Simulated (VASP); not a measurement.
Here is a VASP 6.6.1 calculation.

The input INCAR:

```
  PREC = Accurate
  ENCUT = 600
  EDIFF = 1E-6
  ISMEAR = 0
  SIGMA = 0.1
  LREAL = F
  LASPH = T
  NELM = 120
  ALGO = Normal
  ISIF = 2
  LWAVE = F
  LCHARG = T
  LELF = T
  LVHAR = T
  NBANDS = 41
  GGA_COMPAT = F
```

The input KPOINTS:

```
Automatic mesh
0
Gamma
  6 6 2
```

Contents of POSCAR:

```
In2O
1.0
    3.3057677007      0.0000000000      0.0000000000
   -1.6528838503      2.8628788078      0.0000000000
    0.0000000000      0.0000000000     12.2234571485
In O
4 2
Direct
    0.0000000000      0.0000000000      0.3793001162
    0.0000000000      0.0000000000      0.6206998838
    0.6666666667      0.3333333333      0.1091689300
    0.3333333333      0.6666666667      0.8908310700
    0.6666666667      0.3333333333      0.2966209515
    0.3333333333      0.6666666667      0.7033790485
```

Potentials or basis: VASP PAW LDA potentials, release 64 (In_d, O).

The run is started by

```console
$ cat potpaw_LDA.64/In_d/POTCAR potpaw_LDA.64/O/POTCAR > POTCAR
$ mpirun -np 1 vasp_std > vasp.out
```

(1) What does it give for the largest force?

(2) Predict the band gap on the k mesh.

(3) What does it give for the pressure?

Results:

(1) 0.055 eV/Å.

(2) zero (bands 32 and 33 overlap by 0.93 eV).

(3) 0.3 GPa.

Caveat: the k points lie up to 0.37 Å⁻¹ apart, too coarse for converged energies and pressures of a metal; spin-orbit coupling is left out, which moves the levels of the heavy elements.

Run time: the LDA single point behind this (6 atoms in its input) took 76 s of wall time on one MPI rank of Intel Xeon Platinum 8375C (Ice Lake). The host was shared with other jobs, which can slow a run.
